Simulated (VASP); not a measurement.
# C in VASP: single point with PBE+D3(BJ)

Aim: the single point of C with PBE+D3(BJ).

All numbers are computed with VASP 6.6.1; they aren't measurements. Logs are shortened: lines on timing, memory, paths and dates and some standing lists are left out, and cuts for length are marked.

## 1. The cell of the first run

The cell holds a slab with vacuum, 4 atoms: a = 2.466 Å, b = 2.466 Å, c = 17.500 Å, α = 90.00°, β = 90.00°, γ = 120.00°.

## 2. Single point, PBE+D3(BJ) (layers slid over each other)

The input, INCAR:

```
  ALGO = Normal
  DIPOL = 0.5 0.5 0.335
  EDIFF = 1E-6
  ENCUT = 520
  GGA = PE
  GGA_COMPAT = False
  IDIPOL = 3
  ISIF = 2
  ISMEAR = 0
  IVDW = 12
  LASPH = True
  LCHARG = False
  LDIPOL = True
  LREAL = False
  LWAVE = False
  NBANDS = 16
  NELM = 120
  NELMDL = -8
  PREC = Accurate
  SIGMA = 0.1
```

The input, KPOINTS:

```
k-points
0
Gamma
  15 15 1
```

The input, POSCAR:

```
C
1.0
    2.4657005876      0.0000000000      0.0000000000
   -1.2328502938      2.1353593470      0.0000000000
    0.0000000000      0.0000000000     17.5000000000
C
4
Direct
    0.3333333333      0.6666666667      0.2571428571
    0.6666666667      0.3333333333      0.2571428571
    1.1666666667     -0.1666666667      0.4120000000
    0.8333333333      0.1666666667      0.4120000000
```

Potentials or basis: VASP PAW PBE potentials, release 64 (C).

Launch:

```console
$ cat potpaw_PBE.64/C/POTCAR > POTCAR
$ mpirun -np 1 vasp_std > vasp.out
```

OUTCAR:

```text
EDIFF = 1E-6
   ENCUT = 520
   GGA = PE
   ISIF = 2
   ISMEAR = 0
   IVDW = 12
   LASPH = True
   LREAL = False
   NELM = 120
   NELMDL = -8
   PREC = Accurate
 IVDW          = 12

 ion  position               nearest neighbor table
   1  0.333  0.667  0.257-   2 1.42   2 1.42   2 1.42
   2  0.667  0.333  0.257-   1 1.42   1 1.42   1 1.42
   3  0.167  0.833  0.412-   4 1.42   4 1.42   4 1.42
   4  0.833  0.167  0.412-   3 1.42   3 1.42   3 1.42

  LATTYP: Found a hexagonal cell.
 ALAT       =     2.4657005876
 C/A-ratio  =     7.0973743073

  Lattice vectors:

 A1 = (   2.4657005876,   0.0000000000,   0.0000000000)
 A2 = (  -1.2328502938,   2.1353593470,   0.0000000000)
 A3 = (   0.0000000000,   0.0000000000,  17.5000000000)

Analysis of symmetry for initial positions (statically):
=====================================================================
 Subroutine PRICEL returns:
 Original cell was already a primitive cell.

 Routine SETGRP: Setting up the symmetry group for a
 hexagonal supercell.

 Subroutine GETGRP returns: Found  8 space group operations
 (whereof  4 operations were pure point group operations)
 out of a pool of 24 trial point group operations.

The static configuration has the point symmetry C_2v.
 The point group associated with its full space group is D_2h.

Analysis of symmetry for dynamics (positions and initial velocities):
=====================================================================
 Subroutine PRICEL returns:
 Original cell was already a primitive cell.

 Routine SETGRP: Setting up the symmetry group for a
 hexagonal supercell.

 Subroutine GETGRP returns: Found  8 space group operations
 (whereof  4 operations were pure point group operations)
 out of a pool of 24 trial point group operations.

The dynamic configuration has the point symmetry C_2v.
 The point group associated with its full space group is D_2h.

 Subroutine INISYM returns: Found  8 space group operations
 (whereof  4 operations are pure point group operations),
 and found     1 'primitive' translations

----------------------------------------------------------------------------------------

                                     Primitive cell

  volume of cell :      92.1402

  direct lattice vectors                    reciprocal lattice vectors
     2.465700588  0.000000000  0.000000000     0.405564246  0.234152627  0.000000000
    -1.232850294  2.135359347  0.000000000     0.000000000  0.468305253  0.000000000
     0.000000000  0.000000000 17.500000000     0.000000000  0.000000000  0.057142857

  length of vectors
     2.465700588  2.465700588 17.500000000     0.468305253  0.468305253  0.057142857

  position of ions in fractional coordinates (direct lattice)
     0.333333333  0.666666667  0.257142857
     0.666666667  0.333333333  0.257142857
     0.166666667  0.833333333  0.412000000
     0.833333333  0.166666667  0.412000000

  ion indices of the primitive-cell ions
   primitive index   ion index
                 1           1
                 2           2
                 3           3
                 4           4

----------------------------------------------------------------------------------------

 KPOINTS: k-points

Automatic generation of k-mesh.
 Grid dimensions read from file:
 generate k-points for:   15   15    1

 Generating k-lattice:

  Cartesian coordinates                     Fractional coordinates (reciprocal lattice)
     0.027037616  0.015610175  0.000000000     0.066666667  0.000000000  0.000000000
     0.000000000  0.031220350  0.000000000     0.000000000  0.066666667  0.000000000
     0.000000000  0.000000000  0.057142857     0.000000000  0.000000000  1.000000000

  Length of vectors
     0.031220350  0.031220350  0.057142857

  Shift w.r.t. Gamma in fractional coordinates (k-lattice)
     0.000000000  0.000000000  0.000000000

 Subroutine IBZKPT returns following result:
 ===========================================

 Found     64 irreducible k-points:

 Following reciprocal coordinates:
            Coordinates               Weight
  0.000000  0.000000  0.000000      1.000000
  0.066667  0.000000  0.000000      4.000000
 -0.066667  0.066667  0.000000      2.000000
  0.133333  0.000000  0.000000      4.000000
 -0.133333  0.133333  0.000000      2.000000
  0.200000  0.000000  0.000000      4.000000
[... 16 lines left out ...]
 -0.266667  0.200000  0.000000      4.000000
  0.266667  0.066667  0.000000      4.000000
 [... further k-points ...]
   k-points           NKPTS =     64   k-points in BZ     NKDIM =     64   number of bands    NBANDS=     16
   number of dos      NEDOS =    301   number of ions     NIONS =      4
   total plane-waves  NPLWV =  45360
   dimension x,y,z NGX =    18 NGY =   18 NGZ =  140
   dimension x,y,z NGXF=    36 NGYF=   36 NGZF=  280
   ions per type =               4
   NGX,Y,Z   is equivalent  to a cutoff of  12.14, 12.14, 13.30 a.u.
   NGXF,Y,Z  is equivalent  to a cutoff of  24.27, 24.27, 26.60 a.u.
 SYSTEM =  unknown system
   PREC   = accura    normal or accurate (medium, high low for compatibility)
   ISTART =      0    job   : 0-new  1-cont  2-samecut
   ICHARG =      2    charge: 1-file 2-atom 10-const
   ISPIN  =      1    spin polarized calculation?
   LNONCOLLINEAR =      F non collinear calculations
   LSORBIT =      F    spin-orbit coupling
   LASPH  =      T    aspherical Exc in radial PAW
   ENCUT  =  520.0 eV  38.22 Ry    6.18 a.u.   4.58  4.58 32.54*2*pi/ulx,y,z
   NELM   =    120;   NELMIN=  2; NELMDL= -8     # of ELM steps
   EDIFF  = 0.1E-05   stopping-criterion for ELM
   LREAL  =      F    real-space projection
   EDIFFG = 0.1E-04   stopping-criterion for IOM
   NSW    =      0    number of steps for IOM
   IBRION =     -1    ionic relax: 0-MD 1-quasi-New 2-CG
   NFREE  =      0    steps in history (QN), initial steepest desc. (CG)
   ISIF   =      2    stress and relaxation
   ISYM   =      2    0-nonsym 1-usesym 2-fastsym
   POTIM  = 0.5000    time-step for ionic-motion
   TEBEG  =    0.0;   TEEND  =   0.0 temperature during run
   PSTRESS=    0.0 pullay stress
   NELECT =      16.0000    total number of electrons
   NUPDOWN=      -1.0000    fix difference up-down
   EMIN   =  10.00;   EMAX   =-10.00  energy-range for DOS
   EFERMI =   0.00;   METHOD = LEGACY
   ISMEAR =     0;   SIGMA  =   0.10  broadening in eV -4-tet -1-fermi 0-gaus
   EFERMI_NEDOS =   21; number of points for ismear=-14 and -15
   IALGO  =     38    algorithm
   IMIX   =      4    mixing-type and parameters
     AMIX     =   0.40;   BMIX     =  1.00
     AMIX_MAG =   1.60;   BMIX_MAG =  1.00
  volume/ion in A,a.u.               =      23.04       155.45
  Fermi-wavevector in a.u.,A,eV,Ry     =   0.913338  1.725959 11.349803  0.834187
  Thomas-Fermi vector in A             =   2.037838
   LORBIT       =      0    0 simple, 1 ext, 2 COOP (PROOUT), +10 PAW based schemes
   GGA     = PE    functional components
   LHFCALC =     F    Hartree Fock is set to
   AEXX    =    0.0000 exact exchange contribution
   IVDW    =    12    specifies the selected vdW correction
   LEPSILON=     F    determine dielectric tensor
   LRPA    =     F    only Hartree local field effects (RPA)
 non-spin polarized calculation
 Gauss-broadening in eV      SIGMA  =   0.10
  energy-cutoff  :      520.00
  volume of cell :       92.14
 maximum number of plane-waves:      2521
   NGX =  9   NGY =  9   NGZ = 65

 dipolmoment           0.000000      0.000000      0.000164 electrons x Angstroem

 number of electron      15.9999996 magnetization

 dipolmoment           0.000000      0.000000     -0.000002 electrons x Angstroem

 Free energy of the ion-electron system (eV)
  ---------------------------------------------------
  ext. energy  EPLUGINS =         0.00000000
  ---------------------------------------------------
  free energy    TOTEN  =       -36.59352481 eV

  energy without entropy =      -36.59349953  energy(sigma->0) =      -36.59351217

 E-fermi :  -0.8621     XC(G=0):  -4.2876

 val. band max:       -1.0704821970   @ k =   0.4000   0.3333   0.0000
 cond. band min:      -0.6692788520   @ k =   0.3333   0.3333   0.0000
 fundamental gap:      0.4012033450
 Fermi energy:        -0.8620893551

 k-point     1 :       0.0000    0.0000    0.0000
  band No.  band energies     occupation
      1     -20.7934      2.00000
      2     -20.1341      2.00000
      3      -9.6514      2.00000
      4      -7.2022      2.00000
      5      -4.0103      2.00000
      6      -3.9678      2.00000
[... 8 lines left out ...]
     15       7.3253      0.00000
     16       7.4110      0.00000

 k-point     2 :       0.0667    0.0000    0.0000
  band No.  band energies     occupation
      1     -20.6865      2.00000
      2     -20.0304      2.00000
      3      -9.5233      2.00000
      4      -7.0824      2.00000
      5      -4.4310      2.00000
      6      -4.3229      2.00000
[... 8 lines left out ...]
     15       7.4928      0.00000
     16       7.8307      0.00000

 k-point     3 :      -0.0667    0.0667    0.0000
  band No.  band energies     occupation
      1     -20.6865      2.00000
      2     -20.0304      2.00000
      3      -9.5241      2.00000
      4      -7.0815      2.00000
      5      -4.4067      2.00000
      6      -4.3353      2.00000
[... 8 lines left out ...]
     15       7.4199      0.00000
     16       7.7126      0.00000
[... 362 lines left out ...]
 k-point    23 :      -0.2667    0.2000    0.0000
  band No.  band energies     occupation
      1     -19.4144      2.00000
      2     -18.7956      2.00000
      3      -8.0976      2.00000
      4      -7.9657      2.00000
      5      -7.8263      2.00000
      6      -6.1753      2.00000
[... 8 lines left out ...]
     15       7.6261      0.00000
     16       7.8417      0.00000

 k-point    24 :       0.2667    0.0667    0.0000
  band No.  band energies     occupation
      1     -18.5752      2.00000
      2     -17.9862      2.00000
      3      -9.8182      2.00000
      4      -9.4871      2.00000
      5      -7.0287      2.00000
      6      -6.8068      2.00000
[... 8 lines left out ...]
     15       7.3884      0.00000
     16       8.5618      0.00000

 [... further k-points ...]

------------------------ aborting loop because EDIFF is reached ----------------------------------------

 vacuum level on the upper side and lower side of the slab       (xc-potential included)        -0.175        -0.178

 Edisp (eV)   -0.54545

 E8    (eV) :    -0.1667

  FORCE on cell =-STRESS in cart. coord.  units (eV):
  Direction    XX          YY          ZZ          XY          YZ          ZX
  --------------------------------------------------------------------------------------
  -------------------------------------------------------------------------------------
  Total      -0.10931     0.08556     2.46160     0.16876     0.00000     0.00000
  in kB      -1.90070     1.48781    42.80347     2.93453     0.00000     0.00000
  external pressure =       14.13 kB  Pullay stress =        0.00 kB

 VOLUME and BASIS-vectors are now :
 -----------------------------------------------------------------------------
  energy-cutoff  :      520.00
  volume of cell :       92.14
      direct lattice vectors                 reciprocal lattice vectors
     2.465700588  0.000000000  0.000000000     0.405564246  0.234152627  0.000000000
    -1.232850294  2.135359347  0.000000000     0.000000000  0.468305253  0.000000000
     0.000000000  0.000000000 17.500000000     0.000000000  0.000000000  0.057142857

 POSITION                                       TOTAL-FORCE (eV/Angst)
 -----------------------------------------------------------------------------------
     -0.00000      1.42357      4.50000        -0.000957      0.000553     -0.458636
      1.23285      0.71179      4.50000         0.000957     -0.000553     -0.458636
     -0.61643      1.77947      7.21000         0.000957     -0.000553      0.458636
      1.84928      0.35589      7.21000        -0.000957      0.000553      0.458636
 -----------------------------------------------------------------------------------
    total drift:                                0.000000      0.000000     -0.000082

  FREE ENERGIE OF THE ION-ELECTRON SYSTEM (eV)
  ---------------------------------------------------
  free  energy   TOTEN  =       -37.1389698294 eV

  energy  without entropy=      -37.1389445520  energy(sigma->0) =      -37.13895719

 vacuum level on the upper side and lower side of the slab         3.374         3.372
```

Wall time 2 min (1 thread of Intel Xeon 8481C, shared host); peak memory 0.24 GiB.

What came out:

- Free energy: -37.1390 eV
- Largest force: 0.459 eV/Å
- Dispersion energy per atom: -0.136 eV

Forces on the atoms (eV/Å):
```
C   -0.001  0.001 -0.459
C    0.001 -0.001 -0.459
C    0.001 -0.001  0.459
C   -0.001  0.001  0.459
```

Caveat: the cell differs from its parent crystal (layers slid over each other).
